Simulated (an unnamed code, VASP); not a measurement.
**Two plane-wave programs on Ga4TeO**

```xyz
6
Lattice="2.8166 -5.0821 0.0000 2.8166 5.0821 0.0000 0.0000 0.0000 4.6109" Properties=species:S:1:pos:R:3 pbc="T T T"
Ga    2.8166    1.7915    0.0000
Ga    2.8166   -1.7915    0.0000
Ga    1.4083    2.5410    2.3055
Ga    1.4083   -2.5410    2.3055
Te    0.0000    0.0000    2.3055
O     2.8166    0.0000    0.0000
```

Change from the starting cell: species swapped into the CeGaCu4 type (Cmmm, No. 65).

Alike in both runs: functional PBE; k mesh 8 × 8 × 8; occupations gaussian, width 0.1 eV; no spin polarisation.

The unnamed code relaxed the structure, and its values are those at the end. VASP's run is a single point on that final structure, the one shown.

|  | VASP | unnamed code |
| --- | --- | --- |
| version | VASP 6.6.1 | unnamed code |
| potentials or method | VASP PAW PBE potentials, release 64 (Ga_d, Te, O) | scalar-relativistic, plane waves, PAW |
| plane-wave cutoff (eV) | 520 | 420 |
| valence electrons in the cell | 64 | 74 |

|  | VASP | unnamed code | unnamed code less VASP |
| --- | --- | --- | --- |
| gap on the k mesh at the Fermi level (eV) | none | none | - |
| pressure (GPa) | 0.0 | 0.0 | -0.04 |
| rms of the force components (eV/Å) | 0.007 | 0.001 | -0.0061 |

A gap of «none» marks a metal or a gap that the smearing closes. The functional is the same, so the differences come from potentials, cutoffs and numerics. VASP's potentials hold 64 valence electrons a cell and the unnamed code's 74, so a difference there can come from the potentials and not from the codes.

Spin-orbit coupling is off throughout.

Run times:

|  | unnamed code | VASP |
| --- | --- | --- |
| wall time | 201 s | not given |
| run on | 1 thread | 1 core |
| processor | Arm Neoverse V1 | Intel Xeon Platinum 8259CL (Skylake/Cascade Lake) |
| launch command | `dft run input.yaml --threads 1 --pin off --max-ram 2560MiB --backend cpu --events-out ev --progress --plain --runs-dir out` | `mpirun -np 1 vasp_std > vasp.out` |

Each run was timed once on a shared host, so it is rough. The unnamed code's time covers its whole relaxation, of 5 steps. The unnamed code was a development build. These times show the scale of the cost.
